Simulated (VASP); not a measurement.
# Ag (P2_1/m) in VASP: electric field gradients with PBE

Aim: the electric field gradients of Ag with PBE.

Everything below comes from runs of VASP 6.6.1. Logs are shortened: lines on timing, memory, paths and dates and some standing lists are left out, and cuts for length are marked.

**1. The cell of the first run**

Symmetry: P2_1/m, No. 11, monoclinic system. Conventional cell: a = 2.930 Å, b = 4.790 Å, c = 2.930 Å, α = 90.00°, β = 120.00°, γ = 90.00°. Within 3.8 Å of Ag (site symmetry m) lie 12 Ag at 2.87 to 2.99 Å.

**2. Electric field gradients, PBE**

File INCAR:

```
PREC     = Accurate       # precision mode
ENCUT    = 520            # plane-wave cutoff, eV
EDIFF    = 1E-8           # SCF threshold, eV
ISMEAR   = -1             # smearing method
SIGMA    = 0.05           # smearing width, eV
LREAL    = F              # projectors in reciprocal space
LASPH    = T              # aspherical terms in the spheres
NELM     = 100            # most SCF steps
ALGO     = Normal         # electronic algorithm
ISIF     = 2              # what is computed and relaxed
LWAVE    = F              # write WAVECAR
LCHARG   = F              # write CHGCAR
GGA      = PE             # functional
LEFG     = T            
ISYM     = 0            
NBANDS   = 18             # bands
```

File KPOINTS:

```
Automatic mesh
0
Gamma
  14 14 8
  0.5 0.5 0.5
```

File POSCAR:

```
Ag
1.0
    2.9299980804      0.0000000000      0.0000000000
   -1.4649990402      2.5374527707      0.0000000000
    0.0000000000      0.0000000000      4.7900000000
Ag
2
Direct
    0.3333333333      0.6666666667      0.2500000000
    0.7076223249      0.3333333333      0.7500000000
```

Potentials or basis: VASP PAW PBE potentials, release 64 (Ag).

Command:

```
cat potpaw_PBE.64/Ag/POTCAR > POTCAR
mpirun -np 1 vasp_std > vasp.out
```

OUTCAR:

```text
PREC = Accurate
   ENCUT = 520
   EDIFF = 1E-8
   ISMEAR = -1
   LREAL = F
   LASPH = T
   NELM = 100
   ISIF = 2
   GGA = PE
   ISYM = 0

 ion  position               nearest neighbor table
   1  0.333  0.667  0.250-   2 2.87   2 2.87   2 2.93   2 2.93   2 2.99   2 2.99
   2  0.708  0.333  0.750-   1 2.87   1 2.87   1 2.93   1 2.93   1 2.99   1 2.99

IMPORTANT INFORMATION: All symmetrisations will be switched off!
NOSYMM: (Re-)initialisation of all symmetry stuff for point group C_1.

----------------------------------------------------------------------------------------

                                     Primitive cell

  volume of cell :      35.6124

  direct lattice vectors                    reciprocal lattice vectors
     2.929998080  0.000000000  0.000000000     0.341297152  0.197048003  0.000000000
    -1.464999040  2.537452771  0.000000000     0.000000000  0.394096005  0.000000000
     0.000000000  0.000000000  4.790000000     0.000000000  0.000000000  0.208768267

  length of vectors
     2.929998080  2.929998080  4.790000000     0.394096005  0.394096005  0.208768267

  position of ions in fractional coordinates (direct lattice)
     0.333333333  0.666666667  0.250000000
     0.707622325  0.333333333  0.750000000

  ion indices of the primitive-cell ions
   primitive index   ion index
                 1           1
                 2           2

----------------------------------------------------------------------------------------

 KPOINTS: Automatic mesh

Automatic generation of k-mesh.
 Grid dimensions read from file:
 generate k-points for:   14   14    8

 Generating k-lattice:

  Cartesian coordinates                     Fractional coordinates (reciprocal lattice)
     0.024378368  0.014074857  0.000000000     0.071428571  0.000000000  0.000000000
     0.000000000  0.028149715  0.000000000     0.000000000  0.071428571  0.000000000
     0.000000000  0.000000000  0.026096033     0.000000000  0.000000000  0.125000000

  Length of vectors
     0.028149715  0.028149715  0.026096033

  Shift w.r.t. Gamma in fractional coordinates (k-lattice)
     0.500000000  0.500000000  0.500000000

 Subroutine IBZKPT returns following result:
 ===========================================

 Found   2352 irreducible k-points:

 Following reciprocal coordinates:
            Coordinates               Weight
  0.035714  0.035714  0.062500      2.000000
 -0.035714  0.071429  0.062500      2.000000
 -0.071429  0.035714  0.062500      2.000000
 -0.035714 -0.035714  0.062500      2.000000
  0.035714 -0.071429  0.062500      2.000000
  0.071429 -0.035714  0.062500      2.000000
[... 16 lines left out ...]
  0.035714 -0.214286  0.062500      2.000000
  0.214286 -0.178571  0.062500      2.000000
 [... further k-points ...]
   k-points           NKPTS =   2352   k-points in BZ     NKDIM =   2352   number of bands    NBANDS=     18
   number of dos      NEDOS =    301   number of ions     NIONS =      2
   total plane-waves  NPLWV =  20736
   dimension x,y,z NGX =    24 NGY =   24 NGZ =   36
   dimension x,y,z NGXF=    48 NGYF=   48 NGZF=   72
   ions per type =               2
   NGX,Y,Z   is equivalent  to a cutoff of  13.62, 13.62, 12.49 a.u.
   NGXF,Y,Z  is equivalent  to a cutoff of  27.23, 27.23, 24.99 a.u.
 SYSTEM =  unknown system
   PREC   = accura    normal or accurate (medium, high low for compatibility)
   ISTART =      0    job   : 0-new  1-cont  2-samecut
   ICHARG =      2    charge: 1-file 2-atom 10-const
   ISPIN  =      1    spin polarized calculation?
   LNONCOLLINEAR =      F non collinear calculations
   LSORBIT =      F    spin-orbit coupling
   LASPH  =      T    aspherical Exc in radial PAW
   ENCUT  =  520.0 eV  38.22 Ry    6.18 a.u.   5.45  5.45  8.91*2*pi/ulx,y,z
   NELM   =    100;   NELMIN=  2; NELMDL= -5     # of ELM steps
   EDIFF  = 0.1E-07   stopping-criterion for ELM
   LREAL  =      F    real-space projection
   EDIFFG = 0.1E-06   stopping-criterion for IOM
   NSW    =      0    number of steps for IOM
   IBRION =     -1    ionic relax: 0-MD 1-quasi-New 2-CG
   NFREE  =      0    steps in history (QN), initial steepest desc. (CG)
   ISIF   =      2    stress and relaxation
   ISYM   =      0    0-nonsym 1-usesym 2-fastsym
   POTIM  = 0.5000    time-step for ionic-motion
   TEBEG  =    0.0;   TEEND  =   0.0 temperature during run
   PSTRESS=    0.0 pullay stress
   NELECT =      22.0000    total number of electrons
   NUPDOWN=      -1.0000    fix difference up-down
   EMIN   =  10.00;   EMAX   =-10.00  energy-range for DOS
   EFERMI =   0.00;   METHOD = LEGACY
   ISMEAR =    -1;   SIGMA  =   0.05  broadening in eV -4-tet -1-fermi 0-gaus
   EFERMI_NEDOS =   21; number of points for ismear=-14 and -15
   IALGO  =     38    algorithm
   IMIX   =      4    mixing-type and parameters
     AMIX     =   0.40;   BMIX     =  1.00
     AMIX_MAG =   1.60;   BMIX_MAG =  1.00
  volume/ion in A,a.u.               =      17.81       120.16
  Fermi-wavevector in a.u.,A,eV,Ry     =   1.394276  2.634800 26.449806  1.944006
  Thomas-Fermi vector in A             =   2.517841
   LORBIT       =      0    0 simple, 1 ext, 2 COOP (PROOUT), +10 PAW based schemes
   GGA     = PE    functional components
   LHFCALC =     F    Hartree Fock is set to
   AEXX    =    0.0000 exact exchange contribution
   IVDW    =     0    specifies the selected vdW correction
   LEPSILON=     F    determine dielectric tensor
   LRPA    =     F    only Hartree local field effects (RPA)
 non-spin polarized calculation
  energy-cutoff  :      520.00
  volume of cell :       35.61
 maximum number of plane-waves:       983
 NGX is ok and might be reduce to    24

 number of electron      22.0000005 magnetization

 Free energy of the ion-electron system (eV)
  ---------------------------------------------------
  ext. energy  EPLUGINS =         0.00000000
  ---------------------------------------------------
  free energy    TOTEN  =        -5.42451469 eV

  energy without entropy =       -5.42013131  energy(sigma->0) =       -5.42232300

 E-fermi :   7.8852     XC(G=0): -11.9512

 val. band max:        7.8783038172   @ k =  -0.1071   0.5000   0.3125
 cond. band min:       7.8865173440   @ k =  -0.3214   0.2857  -0.3125
 fundamental gap:      0.0082135268
 Fermi energy:         7.8852261292

 k-point     1 :       0.0357    0.0357    0.0625
  band No.  band energies     occupation
      1       0.5204      2.00000
      2       1.7753      2.00000
      3       3.0782      2.00000
      4       3.2754      2.00000
      5       3.3380      2.00000
      6       3.4767      2.00000
[... 10 lines left out ...]
     17      25.5244      0.00000
     18      25.6454      0.00000

 k-point     2 :      -0.0357    0.0714    0.0625
  band No.  band energies     occupation
      1       0.5192      2.00000
      2       1.7706      2.00000
      3       3.0965      2.00000
      4       3.2881      2.00000
      5       3.3230      2.00000
      6       3.4402      2.00000
[... 10 lines left out ...]
     17      25.2510      0.00000
     18      26.2508      0.00000

 k-point     3 :      -0.0714    0.0357    0.0625
  band No.  band energies     occupation
      1       0.5197      2.00000
      2       1.7725      2.00000
      3       3.0855      2.00000
      4       3.2807      2.00000
      5       3.3300      2.00000
      6       3.4715      2.00000
[... 10 lines left out ...]
     17      25.3103      0.00000
     18      26.0012      0.00000

 k-point     4 :      -0.0357   -0.0357    0.0625
  band No.  band energies     occupation
      1       0.5204      2.00000
      2       1.7753      2.00000
      3       3.0782      2.00000
      4       3.2754      2.00000
      5       3.3380      2.00000
      6       3.4767      2.00000
[... 10 lines left out ...]
     17      25.5244      0.00000
     18      25.6454      0.00000

 k-point     5 :       0.0357   -0.0714    0.0625
  band No.  band energies     occupation
      1       0.5192      2.00000
      2       1.7706      2.00000
      3       3.0965      2.00000
      4       3.2881      2.00000
      5       3.3230      2.00000
      6       3.4402      2.00000
[... 10 lines left out ...]
     17      25.2510      0.00000
     18      26.2508      0.00000

 k-point     6 :       0.0714   -0.0357    0.0625
  band No.  band energies     occupation
      1       0.5197      2.00000
      2       1.7725      2.00000
      3       3.0855      2.00000
      4       3.2807      2.00000
      5       3.3300      2.00000
      6       3.4715      2.00000
[... 10 lines left out ...]
     17      25.3103      0.00000
     18      26.0012      0.00000

 k-point     7 :       0.1071    0.0357    0.0625
  band No.  band energies     occupation
      1       0.8516      2.00000
      2       1.9598      2.00000
      3       2.9564      2.00000
      4       3.3126      2.00000
      5       3.4578      2.00000
      6       3.5004      2.00000
[... 10 lines left out ...]
     17      25.5535      0.00000
     18      25.7931      0.00000

 k-point     8 :      -0.0357    0.1429    0.0625
  band No.  band energies     occupation
      1       0.8467      2.00000
      2       1.9440      2.00000
      3       2.9878      2.00000
      4       3.3278      2.00000
      5       3.4307      2.00000
      6       3.4772      2.00000
[... 10 lines left out ...]
     17      25.5006      0.00000
     18      25.9532      0.00000
[... 229 lines left out ...]
     17      24.4575      0.00000
     18      25.6324      0.00000

 k-point    20 :      -0.0357    0.2143    0.0625
  band No.  band energies     occupation
      1       1.3661      2.00000
      2       2.1444      2.00000
      3       2.9041      2.00000
      4       3.1780      2.00000
      5       3.2676      2.00000
      6       3.6011      2.00000
[... 10 lines left out ...]
     17      24.3838      0.00000
     18      25.5461      0.00000

 k-point    21 :      -0.2143    0.1786    0.0625
  band No.  band energies     occupation
      1       1.3541      2.00000
      2       2.1130      2.00000
      3       2.9457      2.00000
      4       3.1966      2.00000
      5       3.3422      2.00000
      6       3.4713      2.00000
[... 10 lines left out ...]
     17      24.4194      0.00000
     18      25.4722      0.00000

 k-point    22 :      -0.1786   -0.0357    0.0625
  band No.  band energies     occupation
      1       1.3808      2.00000
      2       2.1726      2.00000
      3       2.8638      2.00000
      4       3.2146      2.00000
      5       3.2729      2.00000
      6       3.5842      2.00000
[... 10 lines left out ...]
     17      24.4575      0.00000
     18      25.6324      0.00000

 k-point    23 :       0.0357   -0.2143    0.0625
  band No.  band energies     occupation
      1       1.3661      2.00000
      2       2.1444      2.00000
      3       2.9041      2.00000
      4       3.1780      2.00000
      5       3.2676      2.00000
      6       3.6011      2.00000
[... 10 lines left out ...]
     17      24.3838      0.00000
     18      25.5461      0.00000

 k-point    24 :       0.2143   -0.1786    0.0625
  band No.  band energies     occupation
      1       1.3541      2.00000
      2       2.1130      2.00000
      3       2.9457      2.00000
      4       3.1966      2.00000
      5       3.3422      2.00000
      6       3.4713      2.00000
[... 10 lines left out ...]
     17      24.4194      0.00000
     18      25.4722      0.00000

 [... further k-points ...]
[... 5 lines left out ...]
  --------------------------------------------------------------------------------------
  -------------------------------------------------------------------------------------
  Total       -0.0212084     -0.0140690      0.2386391      0.1335070     -0.0000000      0.0000001
  in kB       -0.9541526     -0.6329535     10.7362179      6.0063942     -0.0000003      0.0000025
  external PRESSURE =       3.0497039 kB  Pullay stress =       0.0000000 kB

 VOLUME and BASIS-vectors are now :
 -----------------------------------------------------------------------------
  energy-cutoff  :      520.00
  volume of cell :       35.61
      direct lattice vectors                 reciprocal lattice vectors
     2.929998080  0.000000000  0.000000000     0.341297152  0.197048003  0.000000000
    -1.464999040  2.537452771  0.000000000     0.000000000  0.394096005  0.000000000
     0.000000000  0.000000000  4.790000000     0.000000000  0.000000000  0.208768267

 POSITION                                       TOTAL-FORCE (eV/Angst)
 -----------------------------------------------------------------------------------
     -0.00000      1.69164      1.19750         0.099678      0.016906     -0.000000
      1.58500      0.84582      3.59250        -0.099678     -0.016906      0.000000
 -----------------------------------------------------------------------------------
    total drift:                                0.000023     -0.000000      0.000000

  FREE ENERGIE OF THE ION-ELECTRON SYSTEM (eV)
  ---------------------------------------------------
  free  energy   TOTEN  =        -5.4245146914 eV

  energy  without entropy=       -5.4201313060  energy(sigma->0) =       -5.42232300

 Electric field gradients (V/A^2)
---------------------------------------------------------------------
 ion       V_xx      V_yy      V_zz      V_xy      V_xz      V_yz
---------------------------------------------------------------------
   1       1.398     1.103    -2.502    -2.196    -0.000    -0.000
   2       1.398     1.103    -2.502    -2.196     0.000     0.000
---------------------------------------------------------------------

 Electric field gradients after diagonalization (V/A^2)
 (convention: |V_zz| > |V_xx| > |V_yy|)
----------------------------------------------------------------------
 ion       V_xx      V_yy      V_zz     asymmetry (V_yy - V_xx)/ V_zz
----------------------------------------------------------------------
   1      -2.502    -0.950     3.452       0.449
   2      -2.502    -0.950     3.452       0.449
----------------------------------------------------------------------

           NMR quadrupolar parameters

 Cq : quadrupolar parameter    Cq=e*Q*V_zz/h
 eta: asymmetry parameters     (V_yy - V_xx)/ V_zz
 Q  : nuclear electric quadrupole moment in mb (millibarn)
----------------------------------------------------------------------
 ion       Cq(MHz)       eta       Q (mb)
----------------------------------------------------------------------
   1       0.008       0.449       1.000
   2       0.008       0.449       1.000
----------------------------------------------------------------------
```

Wall time 30 min (1 thread of Intel Xeon 8259CL, shared host); peak memory 1.2 GiB.

Results:

* Free energy: -5.4245 eV
* Pressure: 0.3 GPa
* Largest force: 0.101 eV/Å
* Band gap on the k mesh: zero (bands 11 and 12 overlap by 6.84 eV)
* Largest electric field gradient by atom: Ag +3.5 V/Å²

Forces on the atoms (eV/Å):
```
Ag   0.100  0.017  0.000
Ag  -0.100 -0.017  0.000
```

Stress tensor (GPa, compression positive):
```
-0.10  0.60  0.00
 0.60 -0.06  0.00
 0.00  0.00  1.07
```

Electric field gradients, principal values (V/Å²):
```
atom   least  middle  greatest (by size)
1 Ag  -0.950  -2.502               3.452
2 Ag  -0.950  -2.502               3.452
```

Caveat: without QUAD_EFG the Cq values of the log hold for a quadrupole moment of 1 mb, not for the nuclei.
